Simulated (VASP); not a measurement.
Write the native input for VASP 6.6.1 that does the following.

```
Task                   : single point
Functional             : r2SCAN
Potentials or basis    : VASP PAW PBE potentials, release 64 (Ac, C)
Cutoff                 : 520 eV
k mesh                 : 10 × 10 × 10
Occupations            : gaussian, width 0.05 eV
Spin                   : no spin polarisation
Dipole correction      : no
Further INCAR settings : ALGO = Normal; EDIFF = 1e-06; NBANDS = 14
```

Crystal: AcC.

```
Ac C
1.0
     3.89949    0.00000    0.00000
    -1.94975    3.37706    0.00000
     0.00000    0.00000    3.44989
Ac C
1 1
Direct
  0.00000 0.00000 0.00000
  0.66667 0.33333 0.50000
```

These files were run (other wordings do the same):

POSCAR

```
AcC
1.0
    3.8994930795     -0.0000000001      0.0000000000
   -1.9497465397      3.3770600687      0.0000000000
    0.0000000000      0.0000000000      3.4498880344
Ac C
1 1
Direct
    0.0000000000      0.0000000000      0.0000000000
    0.6666666667      0.3333333333      0.5000000000
```

INCAR.step1

```
SYSTEM = AcC
PREC = Accurate
ENCUT = 520
ISMEAR = 0
SIGMA = 0.05
LREAL = .FALSE.
LASPH = .TRUE.
NELM = 100
NBANDS = 14
GGA = PE
ALGO = Normal
EDIFF = 1E-4
LWAVE = .TRUE.
LCHARG = .FALSE.
```

INCAR.step2

```
SYSTEM = AcC
PREC = Accurate
ENCUT = 520
EDIFF = 1E-6
ISMEAR = 0
SIGMA = 0.05
LREAL = .FALSE.
LASPH = .TRUE.
NELM = 100
ALGO = Normal
ISIF = 2
LWAVE = .FALSE.
LCHARG = .FALSE.
METAGGA = R2SCAN
LMIXTAU = .TRUE.
NBANDS = 14
ISTART = 1
```

KPOINTS

```
Automatic mesh
0
G
  10 10 10
  0 0 0
```

Potentials or basis: VASP PAW PBE potentials, release 64 (Ac, C).

Run with:

```console
$ cat potpaw_PBE.64/Ac/POTCAR potpaw_PBE.64/C/POTCAR > POTCAR
$ cp INCAR.step1 INCAR
$ mpirun -np 1 vasp_std > vasp.out
$ cp INCAR.step2 INCAR
$ mpirun -np 1 vasp_std > vasp.out
```

It gave:

```json
{"Pressure": "-2.5 GPa", "Band gap on the k mesh": "zero (an odd number of electrons rules out a gap without spin polarisation)"}
```

Caveat: the PAW data sets were made with another functional, which shifts forces and pressure a little; spin-orbit coupling is left out, which moves the levels of the heavy elements; an odd number of electrons without spin polarisation forces a metal; a magnetic or distorted state may lie lower.

Wall time 98 s on 1 thread of Intel(R) Xeon(R) 6975P-C (Granite Rapids) (shared host), peak memory 0.22 GiB.
